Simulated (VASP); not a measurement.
# MgO (Fm-3m) in VASP: elastic constants with LDA

Aim: the elastic constants of MgO with LDA.

Everything below comes from runs of VASP 6.6.1. Logs are shortened: lines on timing, memory, paths and dates and some standing lists are left out, and cuts for length are marked.

### 1 The cell of the first run

It takes space group Fm-3m (No. 225, cubic). The conventional cell has a = 4.159 Å, b = 4.159 Å, c = 4.159 Å, α = 90.00°, β = 90.00°, γ = 90.00°. Mg (site symmetry m-3m) has 6 O at 2.08 Å within 2.8 Å. Within 2.8 Å of O (site symmetry m-3m) lie 6 Mg at 2.08 Å.

### 2 Elastic constants, LDA

File INCAR:

```
SYSTEM = MgO
  ALGO = Normal
  EDIFF = 1E-8
  ENCUT = 600
  GGA = CA
  IBRION = 6
  ISIF = 3
  ISMEAR = 0
  LASPH = .TRUE.
  LCHARG = .TRUE.
  LREAL = .FALSE.
  LWAVE = .FALSE.
  NELM = 100
  NFREE = 2
  NSW = 1
  POTIM = 0.015
  PREC = Accurate
  SIGMA = 0.01
```

File KPOINTS:

```
k-points
0
G
  10 10 10
  0 0 0
```

File POSCAR:

```
MgO
1.0
    2.0795922154      2.0795922154      0.0000000000
   -2.0795922154      2.0795922154      0.0000000000
    0.0000000000      2.0795922154      2.0795922154
Mg O
1 1
Direct
    0.0000000000      0.0000000000      0.0000000000
    0.5000000000      0.5000000000      0.0000000000
```

Potentials or basis: VASP PAW LDA potentials, release 64 (Mg, O).

Run with:

```console
$ cat potpaw_LDA.64/Mg/POTCAR potpaw_LDA.64/O/POTCAR > POTCAR
$ mpirun -np 1 vasp_std > vasp.out
```

OUTCAR:

```text
SYSTEM = MgO
   EDIFF = 1E-8
   ENCUT = 600
   GGA = CA
   IBRION = 6
   ISIF = 3
   ISMEAR = 0
   LASPH = .TRUE.
   LREAL = .FALSE.
   NELM = 100
   NFREE = 2
   NSW = 1
   POTIM = 0.015
   PREC = Accurate

 ion  position               nearest neighbor table
   1  0.000  0.000  0.000-   2 2.08   2 2.08   2 2.08   2 2.08   2 2.08   2 2.08
   2  0.500  0.500  0.000-   1 2.08   1 2.08   1 2.08   1 2.08   1 2.08   1 2.08

  LATTYP: Found a face centered cubic cell.
 ALAT       =     4.1591844308

  Lattice vectors:

 A1 = (   0.0000000000,   2.0795922154,   2.0795922154)
 A2 = (   2.0795922154,   0.0000000000,   2.0795922154)
 A3 = (   2.0795922154,   2.0795922154,   0.0000000000)

Analysis of symmetry for initial positions (statically):
=====================================================================
 Subroutine PRICEL returns:
 Original cell was already a primitive cell.

 Routine SETGRP: Setting up the symmetry group for a
 face centered cubic supercell.

 Subroutine GETGRP returns: Found 48 space group operations
 (whereof 48 operations were pure point group operations)
 out of a pool of 48 trial point group operations.

The static configuration has the point symmetry O_h .

Analysis of symmetry for dynamics (positions and initial velocities):
=====================================================================
 Subroutine PRICEL returns:
 Original cell was already a primitive cell.

 Routine SETGRP: Setting up the symmetry group for a
 face centered cubic supercell.

 Subroutine GETGRP returns: Found 48 space group operations
 (whereof 48 operations were pure point group operations)
 out of a pool of 48 trial point group operations.

The dynamic configuration has the point symmetry O_h .

 Subroutine INISYM returns: Found 48 space group operations
 (whereof 48 operations are pure point group operations),
 and found     1 'primitive' translations

----------------------------------------------------------------------------------------

                                     Primitive cell

  volume of cell :      17.9872

  direct lattice vectors                    reciprocal lattice vectors
     2.079592215  2.079592215  0.000000000     0.240431752  0.240431752 -0.240431752
    -2.079592215  2.079592215  0.000000000    -0.240431752  0.240431752 -0.240431752
     0.000000000  2.079592215  2.079592215     0.000000000  0.000000000  0.480863504

  length of vectors
     2.940987515  2.940987515  2.940987515     0.416440010  0.416440010  0.480863504

  position of ions in fractional coordinates (direct lattice)
     0.000000000  0.000000000  0.000000000
     0.500000000  0.500000000  0.000000000

  ion indices of the primitive-cell ions
   primitive index   ion index
                 1           1
                 2           2

----------------------------------------------------------------------------------------

 KPOINTS: k-points

Automatic generation of k-mesh.
 Grid dimensions read from file:
 generate k-points for:   10   10   10

 Generating k-lattice:

[... 101 lines left out ...]

 number of electron       8.0000000 magnetization

 Free energy of the ion-electron system (eV)
  ---------------------------------------------------
  ext. energy  EPLUGINS =         0.00000000
  ---------------------------------------------------
  free energy    TOTEN  =       -13.44824889 eV

  energy without entropy =      -13.44824889  energy(sigma->0) =      -13.44824889

------------------------ aborting loop because EDIFF is reached ----------------------------------------

  FORCE on cell =-STRESS in cart. coord.  units (eV):
  Direction    XX          YY          ZZ          XY          YZ          ZX
  --------------------------------------------------------------------------------------
  -------------------------------------------------------------------------------------
  Total       -0.2193966     -0.2193966     -0.2193966      0.0000000      0.0000000     -0.0000000
  in kB      -19.5423157    -19.5423157    -19.5423157      0.0000000      0.0000000     -0.0000000
  external PRESSURE =     -19.5423157 kB  Pullay stress =       0.0000000 kB
[... 89 lines left out ...]
  FREE ENERGIE OF THE ION-ELECTRON SYSTEM (eV)
  ---------------------------------------------------
  free  energy   TOTEN  =       -13.4471685686 eV

  energy  without entropy=      -13.4471685686  energy(sigma->0) =      -13.44716857

[... ionic steps 4 to 14 ...]

--------------------------------------- Ionic step       15  -------------------------------------------

 number of electron       8.0000000 magnetization

------------------------ aborting loop because EDIFF is reached ----------------------------------------
[... 67 lines left out ...]
--------------------------------------- Ionic step       17  -------------------------------------------

 number of electron       8.0000000 magnetization

 Free energy of the ion-electron system (eV)
  ---------------------------------------------------
  ext. energy  EPLUGINS =         0.00000000
  ---------------------------------------------------
  free energy    TOTEN  =       -13.44756233 eV

  energy without entropy =      -13.44756233  energy(sigma->0) =      -13.44756233

 E-fermi :   3.2576     XC(G=0): -11.7757

 val. band max:        3.1715496817   @ k =   0.0000   0.0000   0.0000
 cond. band min:       8.2079136324   @ k =   0.0000   0.0000   0.0000
 fundamental gap:      5.0363639508
 Fermi energy:         3.2576118580

 k-point     1 :       0.0000    0.0000    0.0000
  band No.  band energies     occupation
      1     -14.0326      2.00000
      2       3.1712      2.00000
      3       3.1715      2.00000
      4       3.1715      2.00000
      5       8.2079      0.00000
      6      18.9057      0.00000
      7      18.9062      0.00000
      8      18.9062      0.00000
[... 243 lines left out ...]
 k-point    24 :       0.4000    0.3000    0.0000
  band No.  band energies     occupation
      1     -12.3172      2.00000
      2      -0.5890      2.00000
      3       0.3469      2.00000
      4       2.0573      2.00000
      5      13.3395      0.00000
      6      15.4121      0.00000
      7      15.9316      0.00000
      8      21.1422      0.00000

 [... further k-points ...]
[... 5 lines left out ...]
  --------------------------------------------------------------------------------------
  -------------------------------------------------------------------------------------
  Total       -0.2097289     -0.2200145     -0.2200145      0.0000000      0.0000000     -0.0000000
  in kB      -18.6811761    -19.5973528    -19.5973528      0.0000000      0.0000000     -0.0000000
  external PRESSURE =     -19.2919606 kB  Pullay stress =       0.0000000 kB
[... 17 lines left out ...]
  FREE ENERGIE OF THE ION-ELECTRON SYSTEM (eV)
  ---------------------------------------------------
  free  energy   TOTEN  =       -13.4475623343 eV

  energy  without entropy=      -13.4475623343  energy(sigma->0) =      -13.44756233

 INTERNAL STRAIN TENSORS FROM STRAINED CELLS
 ============================================

 INTERNAL STRAIN TENSOR FOR ION    1 for displacements in x,y,z  (eV/Angst):
          X           Y           Z          XY          YZ          ZX
  --------------------------------------------------------------------------------
  x     0.00000     0.00000    -0.00000    -0.00000    -0.00000    -0.00000
  y     0.00000    -0.00000    -0.00000    -0.00000    -0.00000     0.00000
  z     0.00000     0.00000     0.00000     0.00000     0.00000     0.00000

 INTERNAL STRAIN TENSORS FROM DISPLACED ATOMS
 ============================================

 INTERNAL STRAIN TENSOR FOR ION    1 for displacements in x,y,z  (eV/Angst):
          X           Y           Z          XY          YZ          ZX
  --------------------------------------------------------------------------------
  x     0.00000     0.00000     0.00000     0.00000     0.00000     0.00000
  y     0.00000     0.00000     0.00000     0.00000     0.00000     0.00000
  z     0.00000     0.00000     0.00000     0.00000     0.00000     0.00000

 INTERNAL STRAIN TENSOR FOR ION    2 for displacements in x,y,z  (eV/Angst):
          X           Y           Z          XY          YZ          ZX
  --------------------------------------------------------------------------------
  x     0.00000     0.00000     0.00000     0.00000     0.00000     0.00000
  y     0.00000     0.00000     0.00000     0.00000     0.00000     0.00000
  z     0.00000     0.00000     0.00000     0.00000     0.00000     0.00000

 Eigenvectors and eigenvalues of the dynamical matrix
 ----------------------------------------------------

   1 f  =   12.433233 THz    78.120307 2PiTHz  414.728015 cm-1    51.419697 meV
             X         Y         Z           dx          dy          dz
      0.000000  0.000000  0.000000    -0.059674    0.527079    0.340132
      0.000000  2.079592  0.000000     0.073535   -0.649504   -0.419135
[... 21 lines left out ...]
   6 f/i=    0.001143 THz     0.007183 2PiTHz    0.038136 cm-1     0.004728 meV
             X         Y         Z           dx          dy          dz
      0.000000  0.000000  0.000000    -0.192033   -0.598965   -0.455303
      0.000000  2.079592  0.000000    -0.155836   -0.486066   -0.369483

--------------------------------------------------------------------------------------------------------

 ELASTIC MODULI CONTR FROM IONIC RELAXATION (kBar)
 Direction    XX          YY          ZZ          XY          YZ          ZX
 --------------------------------------------------------------------------------
 XX           0.0000      0.0000      0.0000      0.0000      0.0000      0.0000
 YY           0.0000      0.0000      0.0000      0.0000      0.0000      0.0000
 ZZ           0.0000      0.0000      0.0000      0.0000      0.0000      0.0000
 XY           0.0000      0.0000      0.0000      0.0000      0.0000      0.0000
 YZ           0.0000      0.0000      0.0000      0.0000      0.0000      0.0000
 ZX           0.0000      0.0000      0.0000      0.0000      0.0000      0.0000
 --------------------------------------------------------------------------------

 TOTAL ELASTIC MODULI (kBar)
 Direction    XX          YY          ZZ          XY          YZ          ZX
 --------------------------------------------------------------------------------
 XX        3279.0294    956.4221    956.4221      0.0000     -0.0000      0.0000
 YY         956.4221   3279.0294    956.4221      0.0000      0.0000     -0.0000
 ZZ         956.4221    956.4221   3279.0294     -0.0000      0.0000     -0.0000
 XY           0.0000      0.0000     -0.0000   1546.8766      0.0000      0.0000
 YZ          -0.0000      0.0000      0.0000      0.0000   1546.8766      0.0000
 ZX           0.0000     -0.0000     -0.0000      0.0000      0.0000   1546.8766
 --------------------------------------------------------------------------------
```

Wall time 2.2 min (1 thread of Intel Xeon Platinum 8488C (Sapphire Rapids), shared host); peak memory 0.22 GiB.

What came out:

* Elastic constants C11, C12, C44: 326, 94, 155 GPa
* Voigt bulk modulus: 171 GPa
* Highest phonon frequency at Γ, LO-TO splitting left out: 415 cm⁻¹

Phonon frequencies in cm⁻¹ (negative: imaginary):
```
              q point        frequencies
(0.000, 0.000, 0.000)  0 0 0 415 415 415
```

Elastic tensor in Voigt notation (GPa, in the Cartesian axes of the cell as first typed):
```
326  94  94   0   0   0
 94 326  94   0   0   0
 94  94 326   0   0   0
  0   0   0 155   0   0
  0   0   0   0 155   0
  0   0   0   0   0 155
```

Clamped-ion elastic tensor (GPa):
```
326  94  94   0   0   0
 94 326  94   0   0   0
 94  94 326   0   0   0
  0   0   0 155   0   0
  0   0   0   0 155   0
  0   0   0   0   0 155
```

On the elastic constants: the cell is under a tension of 2.0 GPa (a pressure of −2.0 GPa), the mean of the first three numbers on the first "in kB" line of OUTCAR. VASP's IBRION = 6 tables leave the pressure out of the nine constants of the upper-left block (C11, C12, …, C33). This is a convention, and it matters only for a stressed cell: the moduli and the test of stability need the slopes of stress against strain, which include it. So 2.0 GPa was taken from those nine, and the others, such as C44, are unchanged. That makes C11 326 GPa in place of 328, and the Voigt bulk modulus 171 GPa in place of 173. The table in the OUTCAR excerpt is as VASP printed it.

Caveat: the cell is under stress, which shifts elastic constants.
